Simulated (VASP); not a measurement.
# Hf5H2 (I4/mmm) in VASP: notebook, part 2 of 2

VASP 6.6.1. Earlier steps stand in the parts before.

## Step 3: Single point, PBE

This run uses another cell than the first one, of 16.86 Å³/atom.

The input, INCAR:

```
PREC = Accurate
ENCUT = 520
EDIFF = 1E-6
ISMEAR = 0
SIGMA = 0.2
LREAL = False
LASPH = True
NELM = 60
ALGO = Normal
ISIF = 2
LWAVE = False
LCHARG = False
GGA = PE
NBANDS = 35
```

The input, KPOINTS:

```
regular mesh
0
Gamma
  7 7 7
```

The input, POSCAR:

```
Hf5H2
1.0
   -1.5916479993      1.5916479993     11.6439177766
    1.5916479993     -1.5916479993     11.6439177766
    1.5916479993      1.5916479993    -11.6439177766
Hf H
5 2
Direct
    0.1910953575      0.1910953575      0.0000000000
    0.8089046425      0.8089046425      0.0000000000
    0.0000000000      0.0000000000      0.0000000000
    0.4035643279      0.4035643279      0.0000000000
    0.5964356721      0.5964356721      0.0000000000
    0.7500000000      0.2500000000      0.5000000000
    0.2500000000      0.7500000000      0.5000000000
```

Potentials or basis: VASP PAW PBE potentials, release 64 (Hf_pv, H).

On the command line:

```sh
$ cat potpaw_PBE.64/Hf_pv/POTCAR potpaw_PBE.64/H/POTCAR > POTCAR
$ mpirun -np 1 vasp_std > vasp.out
```

OUTCAR:

```text
PREC = Accurate
   ENCUT = 520
   EDIFF = 1E-6
   ISMEAR = 0
   LREAL = False
   LASPH = True
   NELM = 60
   ISIF = 2
   GGA = PE

 ion  position               nearest neighbor table
   1  0.191  0.191  0.000-   6 2.10   7 2.10   6 2.10   7 2.10   5 3.15   5 3.15   5 3.15   5 3.15
                             2 3.55   2 3.55   2 3.55   2 3.55
   2  0.809  0.809  0.000-   6 2.10   7 2.10   6 2.10   7 2.10   4 3.15   4 3.15   4 3.15   4 3.15
                             1 3.55   1 3.55   1 3.55   1 3.55
   3  0.000  0.000  0.000-   5 3.18   5 3.18   5 3.18   4 3.18   5 3.18   4 3.18   4 3.18   4 3.18

   4  0.404  0.404  0.000-   2 3.15   2 3.15   2 3.15   2 3.15   3 3.18   3 3.18   3 3.18   3 3.18

   5  0.596  0.596  0.000-   1 3.15   1 3.15   1 3.15   1 3.15   3 3.18   3 3.18   3 3.18   3 3.18

   6  0.750  0.250  0.500-   2 2.10   1 2.10   2 2.10   1 2.10
   7  0.250  0.750  0.500-   2 2.10   1 2.10   2 2.10   1 2.10

  LATTYP: Found a body centered tetragonal cell.
 ALAT       =     3.1832959986
 C/A-ratio  =     7.3156362347

  Lattice vectors:

 A1 = (  -1.5916479993,   1.5916479993,  11.6439177766)
 A2 = (   1.5916479993,  -1.5916479993,  11.6439177766)
 A3 = (   1.5916479993,   1.5916479993, -11.6439177766)

Analysis of symmetry for initial positions (statically):
=====================================================================
 Subroutine PRICEL returns:
 Original cell was already a primitive cell.

 Routine SETGRP: Setting up the symmetry group for a
 body centered tetragonal supercell.

 Subroutine GETGRP returns: Found 16 space group operations
 (whereof 16 operations were pure point group operations)
 out of a pool of 16 trial point group operations.

The static configuration has the point symmetry D_4h.

Analysis of symmetry for dynamics (positions and initial velocities):
=====================================================================
 Subroutine PRICEL returns:
 Original cell was already a primitive cell.

 Routine SETGRP: Setting up the symmetry group for a
 body centered tetragonal supercell.

 Subroutine GETGRP returns: Found 16 space group operations
 (whereof 16 operations were pure point group operations)
 out of a pool of 16 trial point group operations.

The dynamic configuration has the point symmetry D_4h.

 Subroutine INISYM returns: Found 16 space group operations
 (whereof 16 operations are pure point group operations),
 and found     1 'primitive' translations

----------------------------------------------------------------------------------------

                                     Primitive cell

  volume of cell :     117.9922

  direct lattice vectors                    reciprocal lattice vectors
    -1.591647999  1.591647999 11.643917777     0.000000000  0.314139810  0.042940873
     1.591647999 -1.591647999 11.643917777     0.314139810  0.000000000  0.042940873
     1.591647999  1.591647999-11.643917777     0.314139810  0.314139810  0.000000000

  length of vectors
    11.859490204 11.859490204 11.859490204     0.317061096  0.317061096  0.444260780

  position of ions in fractional coordinates (direct lattice)
     0.191095357  0.191095357  0.000000000
     0.808904643  0.808904643  0.000000000
     0.000000000  0.000000000  0.000000000
     0.403564328  0.403564328  0.000000000
     0.596435672  0.596435672  0.000000000
     0.750000000  0.250000000  0.500000000
[... 40 lines left out ...]
  0.000000  0.000000  0.000000      1.000000
  0.142857 -0.000000  0.000000      8.000000
  0.285714  0.000000 -0.000000      8.000000
  0.428571 -0.000000  0.000000      8.000000
  0.142857  0.142857  0.000000      8.000000
  0.285714  0.142857  0.000000     16.000000
[... 16 lines left out ...]
 -0.142857  0.285714  0.142857      8.000000
 -0.428571  0.428571  0.142857      8.000000
 [... further k-points ...]
   k-points           NKPTS =     40   k-points in BZ     NKDIM =     40   number of bands    NBANDS=     35
   number of dos      NEDOS =    301   number of ions     NIONS =      7
   total plane-waves  NPLWV = 729000
   dimension x,y,z NGX =    90 NGY =   90 NGZ =   90
   dimension x,y,z NGXF=   180 NGYF=  180 NGZF=  180
   ions per type =               5   2
   NGX,Y,Z   is equivalent  to a cutoff of  12.62, 12.62, 12.62 a.u.
   NGXF,Y,Z  is equivalent  to a cutoff of  25.23, 25.23, 25.23 a.u.
 SYSTEM =  unknown system
   PREC   = accura    normal or accurate (medium, high low for compatibility)
   ISTART =      0    job   : 0-new  1-cont  2-samecut
   ICHARG =      2    charge: 1-file 2-atom 10-const
   ISPIN  =      1    spin polarized calculation?
   LNONCOLLINEAR =      F non collinear calculations
   LSORBIT =      F    spin-orbit coupling
   LASPH  =      T    aspherical Exc in radial PAW
   ENCUT  =  520.0 eV  38.22 Ry    6.18 a.u.  22.05 22.05 22.05*2*pi/ulx,y,z
   NELM   =     60;   NELMIN=  2; NELMDL= -5     # of ELM steps
   EDIFF  = 0.1E-05   stopping-criterion for ELM
   LREAL  =      F    real-space projection
   EDIFFG = 0.1E-04   stopping-criterion for IOM
   NSW    =      0    number of steps for IOM
   IBRION =     -1    ionic relax: 0-MD 1-quasi-New 2-CG
   NFREE  =      0    steps in history (QN), initial steepest desc. (CG)
   ISIF   =      2    stress and relaxation
   ISYM   =      2    0-nonsym 1-usesym 2-fastsym
   POTIM  = 0.5000    time-step for ionic-motion
   TEBEG  =    0.0;   TEEND  =   0.0 temperature during run
   PSTRESS=    0.0 pullay stress
   NELECT =      52.0000    total number of electrons
   NUPDOWN=      -1.0000    fix difference up-down
   EMIN   =  10.00;   EMAX   =-10.00  energy-range for DOS
   EFERMI =   0.00;   METHOD = LEGACY
   ISMEAR =     0;   SIGMA  =   0.20  broadening in eV -4-tet -1-fermi 0-gaus
   EFERMI_NEDOS =   21; number of points for ismear=-14 and -15
   IALGO  =     38    algorithm
   IMIX   =      4    mixing-type and parameters
     AMIX     =   0.40;   BMIX     =  1.00
     AMIX_MAG =   1.60;   BMIX_MAG =  1.00
  volume/ion in A,a.u.               =      16.86       113.75
  Fermi-wavevector in a.u.,A,eV,Ry     =   1.245828  2.354274 21.117444  1.552088
  Thomas-Fermi vector in A             =   2.380033
   LORBIT       =      0    0 simple, 1 ext, 2 COOP (PROOUT), +10 PAW based schemes
   GGA     = PE    functional components
   LHFCALC =     F    Hartree Fock is set to
   AEXX    =    0.0000 exact exchange contribution
   IVDW    =     0    specifies the selected vdW correction
   LEPSILON=     F    determine dielectric tensor
   LRPA    =     F    only Hartree local field effects (RPA)
 non-spin polarized calculation
 Gauss-broadening in eV      SIGMA  =   0.20
  energy-cutoff  :      520.00
  volume of cell :      117.99
 maximum number of plane-waves:      3206
 NGX is ok and might be reduce to    90
   NGX = 45   NGY = 45   NGZ = 45

 number of electron      52.0000002 magnetization

 Free energy of the ion-electron system (eV)
  ---------------------------------------------------
  ext. energy  EPLUGINS =         0.00000000
  ---------------------------------------------------
  free energy    TOTEN  =       -57.59764314 eV

  energy without entropy =      -57.48033385  energy(sigma->0) =      -57.53898850

 E-fermi :   4.5946     XC(G=0): -11.2326

 val. band max:        4.5880062889   @ k =  -0.1429   0.2857   0.1429
 cond. band min:       4.5956029033   @ k =  -0.1429   0.4286   0.1429
 fundamental gap:      0.0075966145
 Fermi energy:         4.5946261586

 k-point     1 :       0.0000    0.0000    0.0000
  band No.  band energies     occupation
      1     -26.3049      2.00000
      2     -26.1715      2.00000
      3     -25.9695      2.00000
      4     -25.8760      2.00000
      5     -25.8760      2.00000
      6     -25.8409      2.00000
[... 901 lines left out ...]
     34       7.8311      0.00000
     35       8.4499      0.00000

 [... further k-points ...]
[... 5 lines left out ...]
  --------------------------------------------------------------------------------------
  -------------------------------------------------------------------------------------
  Total       -0.2501626     -0.2501626     -0.4241765      0.0000000     -0.0000000      0.0000000
  in kB       -3.3968769     -3.3968769     -5.7597548      0.0000000     -0.0000000      0.0000000
  external PRESSURE =      -4.1845029 kB  Pullay stress =       0.0000000 kB

 VOLUME and BASIS-vectors are now :
 -----------------------------------------------------------------------------
  energy-cutoff  :      520.00
  volume of cell :      117.99
      direct lattice vectors                 reciprocal lattice vectors
    -1.591647999  1.591647999 11.643917777     0.000000000  0.314139810  0.042940873
     1.591647999 -1.591647999 11.643917777     0.314139810  0.000000000  0.042940873
     1.591647999  1.591647999-11.643917777     0.314139810  0.314139810  0.000000000

 POSITION                                       TOTAL-FORCE (eV/Angst)
 -----------------------------------------------------------------------------------
      0.00000      0.00000      4.45020        -0.000000     -0.000000      0.068165
      0.00000      0.00000     18.83764         0.000000      0.000000     -0.068165
      0.00000      0.00000      0.00000         0.000000      0.000000      0.000000
      0.00000      0.00000      9.39814         0.000000      0.000000     -0.017694
      0.00000      0.00000     13.88970         0.000000      0.000000      0.017694
      0.00000      1.59165      5.82196         0.000000      0.000000      0.000000
      1.59165      0.00000      5.82196         0.000000      0.000000     -0.000000
 -----------------------------------------------------------------------------------
    total drift:                                0.000000     -0.000000      0.000000

  FREE ENERGIE OF THE ION-ELECTRON SYSTEM (eV)
  ---------------------------------------------------
  free  energy   TOTEN  =       -57.5976431442 eV

  energy  without entropy=      -57.4803338516  energy(sigma->0) =      -57.53898850
```

Wall time 43 min (1 thread of Intel Xeon Platinum 8124M at 3.00GHz (Skylake/Cascade Lake), shared host); peak memory 1.3 GiB.

What came out:

```yaml
Free_energy: -57.5976 eV
Pressure: -0.4 GPa
Largest_force: 0.068 eV/Å
Band_gap_on_the_k_mesh: zero (bands 26 and 27 overlap by 1.53 eV)
```

Forces on the atoms (eV/Å):
```
Hf   0.000  0.000  0.068
Hf   0.000  0.000 -0.068
Hf   0.000  0.000  0.000
Hf   0.000  0.000 -0.018
Hf   0.000  0.000  0.018
H    0.000  0.000  0.000
H    0.000  0.000  0.000
```

Caveat: spin-orbit coupling is left out, which moves the levels of the heavy elements.

The gap in the log of VASP goes by the Fermi energy; the results here count the filled bands.